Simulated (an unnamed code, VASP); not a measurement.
## Ge: VASP beside the unnamed code

File INCAR:

```
PREC = Accurate
ENCUT = 520
EDIFF = 1E-7
ISMEAR = 0
SIGMA = 0.15
LREAL = False
LASPH = True
NELM = 80
ALGO = Fast
ISIF = 2
LWAVE = False
LCHARG = False
GGA = CA
NBANDS = 66
```

Contents of KPOINTS:

```
regular mesh
0
Gamma
  9 9 9
```

POSCAR

```
Ge
1.0
    4.6361000000      2.6766535830      1.9360574366
   -4.6361000000      2.6766535830      1.9360574366
    0.0000000000     -5.3533071660      1.9360574366
Ge
8
Direct
    0.7160372198      0.7160372198      0.7160372198
    0.2839627802      0.2839627802      0.2839627802
    0.0289443365      0.7253625346      0.5322921793
    0.5322921793      0.0289443365      0.7253625346
    0.7253625346      0.5322921793      0.0289443365
    0.9710556635      0.2746374654      0.4677078207
    0.4677078207      0.9710556635      0.2746374654
    0.2746374654      0.4677078207      0.9710556635
```

Input for the unnamed code:

```yaml
crystal:
  lattice:
    - [4.6361, 2.676653583, 1.9360574366]
    - [-4.6361, 2.676653583, 1.9360574366]
    - [0.0, -5.353307166, 1.9360574366]
  atoms:
    - { symbol: Ge, position: [0.7160372198, 0.7160372198, 0.7160372198] }
    - { symbol: Ge, position: [0.2839627802, 0.2839627802, 0.2839627802] }
    - { symbol: Ge, position: [0.0289443365, 0.7253625346, 0.5322921793] }
    - { symbol: Ge, position: [0.5322921793, 0.0289443365, 0.7253625346] }
    - { symbol: Ge, position: [0.7253625346, 0.5322921793, 0.0289443365] }
    - { symbol: Ge, position: [0.9710556635, 0.2746374654, 0.4677078207] }
    - { symbol: Ge, position: [0.4677078207, 0.9710556635, 0.2746374654] }
    - { symbol: Ge, position: [0.2746374654, 0.4677078207, 0.9710556635] }
basis:
  ecutwfc: 420
kpoints:
  mp_grid: { grid: [9, 9, 9] }
hamiltonian:
  xc: lda
  pseudopotentials: { kind: paw, paw: { folder: soft_1 } }
scf:
  occupations: { method: gaussian, width: 0.15 }
output:
  forces: true
  stress: true
  eigenvalues: true
```

Alike in both runs: task single point; functional LDA; k mesh 9 × 9 × 9; occupations gaussian, width 0.15 eV; no spin polarisation.

```csv
,VASP,unnamed code
version,VASP 6.6.1,unnamed code
potentials or method,"VASP PAW LDA potentials, release 64 (Ge_d)","scalar-relativistic, plane waves, PAW"
plane-wave cutoff (eV),520,420
valence electrons in the cell,112,112
```

|  | VASP | unnamed code | unnamed code less VASP |
| --- | --- | --- | --- |
| gap on the k mesh at the Fermi level (eV) | none | none | - |
| pressure (GPa) | 10.8 | 10.5 | -0.25 |
| traceless stress, the component that is largest in VASP (GPa) | -6.85 | -6.80 | +0.052 |
| rms of the force components (eV/Å) | 0.366 | 0.359 | -0.0073 |

The unnamed code warns that its potentials were made for another functional, while VASP's fit it. LDA's correlation is that of Perdew and Zunger in VASP and of Perdew and Wang (1992) in the unnamed code. Atom by atom the forces differ by 0.009 eV/Å (rms over components). A gap of «none» marks a metal or a gap that the smearing closes.

Run times:

- unnamed code: 6.1 s of wall time on 4 threads of an AMD EPYC 9R45 (Zen 5), started by `dft run input.yaml --threads 4 --pin off --max-ram 8192MiB --backend cpu --events-out ev --progress --plain --runs-dir out`.

Each run was timed once on a host shared with other jobs, which can slow it. A run may also have computed things that aren't shown. The unnamed code was a development build.
